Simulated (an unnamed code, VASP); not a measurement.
## One calculation of Cu5Os2RuRh8, two programs

```
Cu Ru Rh Os
1.0
    -3.79254    3.78918   -3.79029
     3.78169    3.77855    3.79051
     3.77838   -3.78939   -3.77635
Cu Ru Rh Os
5 1 8 2
Direct
  0.74828 0.50033 0.74724
  0.50026 0.74630 0.75223
  0.50086 0.24727 0.25173
  0.50057 0.50014 0.99739
  0.25224 0.75000 0.99687
  0.99619 0.24445 0.74513
  0.24815 0.99986 0.74638
  0.24999 0.24627 0.49636
  0.00018 0.49868 0.50097
  0.75024 0.00104 0.25176
  0.75175 0.75108 0.49668
  0.00082 0.99403 0.99876
  0.24851 0.50341 0.24551
  0.75128 0.25245 0.99329
  0.49920 0.99328 0.50174
  0.00587 0.75401 0.25595
```

Alike in both runs: functional PBE; k mesh 3 × 3 × 3; occupations gaussian, width 0.1 eV; no spin polarisation.

The unnamed code relaxed the structure, and its values are those at the end. VASP's run is a single point on that final structure, the one shown.

```csv
,VASP,unnamed code
version,VASP 6.6.1,unnamed code
potentials or method,"VASP PAW PBE potentials, release 64 (Cu, Ru_pv, Rh_pv, Os)","scalar-relativistic, plane waves, PAW"
plane-wave cutoff (eV),520,420
valence electrons in the cell,205,279
```

|  | VASP | unnamed code | unnamed code less VASP |
| --- | --- | --- | --- |
| gap on the k mesh at the Fermi level (eV) | none | none | - |
| pressure (GPa) | 0.4 | 0.2 | -0.20 |
| rms of the force components (eV/Å) | 0.011 | 0.006 | -0.0045 |

A gap of «none» marks a metal or a gap that the smearing closes. With one functional, cell and mesh, what is left measures potentials, basis and numerics. VASP's potentials hold 205 valence electrons a cell and the unnamed code's 279, so a difference there can come from the potentials and not from the codes.

The k mesh is coarse, so the values compare programs but aren't converged. Spin-orbit coupling is off throughout.

Run times:

|  | unnamed code | VASP |
| --- | --- | --- |
| wall time | 118 s | not given |
| run on | 4 threads | 1 core |
| processor | Arm Neoverse V2 | Intel Xeon 6975P-C (Granite Rapids) |
| launch command | `dft run input.yaml --threads 4 --pin off --max-ram 9216MiB --backend cpu --events-out ev --progress --plain --runs-dir out` | `mpirun -np 1 vasp_std > vasp.out` |

Each run was timed once on a host shared with other jobs, which can slow it. The unnamed code's time covers its whole relaxation, of 5 steps. The unnamed code was a development build.
